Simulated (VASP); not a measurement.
A run of VASP 6.6.1 is set up as follows.

The input INCAR:

```
SYSTEM = CCl
  ALGO = Normal
  DIPOL = 0.5 0.5 0.500
  EDIFF = 1E-7
  ENCUT = 520
  GGA = PE
  IDIPOL = 3
  ISIF = 2
  ISMEAR = 0
  IVDW = 12
  LASPH = .TRUE.
  LCHARG = .FALSE.
  LDIPOL = .TRUE.
  LREAL = .FALSE.
  LWAVE = .FALSE.
  NBANDS = 19
  NELM = 100
  PREC = Accurate
  SIGMA = 0.02
```

KPOINTS

```
k-points
0
G
  12 12 1
  0 0 0
```

POSCAR

```
CCl
1.0
    3.0107513433      0.0000000000      0.0000000000
   -1.5053756717      2.6073871478      0.0000000000
    0.0000000000      0.0000000000     32.0000000000
C Cl
2 2
Direct
    0.3333333333      0.6666666667      0.5082224982
    0.6666666667      0.3333333333      0.4917775018
    0.3333333333      0.6666666667      0.5627268235
    0.6666666667      0.3333333333      0.4372731765
```

Potentials or basis: VASP PAW PBE potentials, release 64 (C, Cl).

Command:

```sh
$ cat potpaw_PBE.64/C/POTCAR potpaw_PBE.64/Cl/POTCAR > POTCAR
$ mpirun -np 1 vasp_std > vasp.out
```

Q: Predict the band gap on the k mesh.

A: 1.10 eV.

Q: Estimate the largest force.

A: 0.109 eV/Å.

Forces on the atoms (eV/Å):
```
C    0.000  0.000  0.097
C    0.000  0.000 -0.097
Cl   0.000  0.000 -0.109
Cl   0.000  0.000  0.109
```

Caveat: the cell differs from its parent crystal (biaxial strain +0.040, then relaxed in part).

The PBE+D3(BJ) single point behind this (4 atoms in its input) took 2 min on one MPI rank of Intel Xeon Platinum 8488C (Sapphire Rapids). The host was shared with other jobs, which can slow a run.
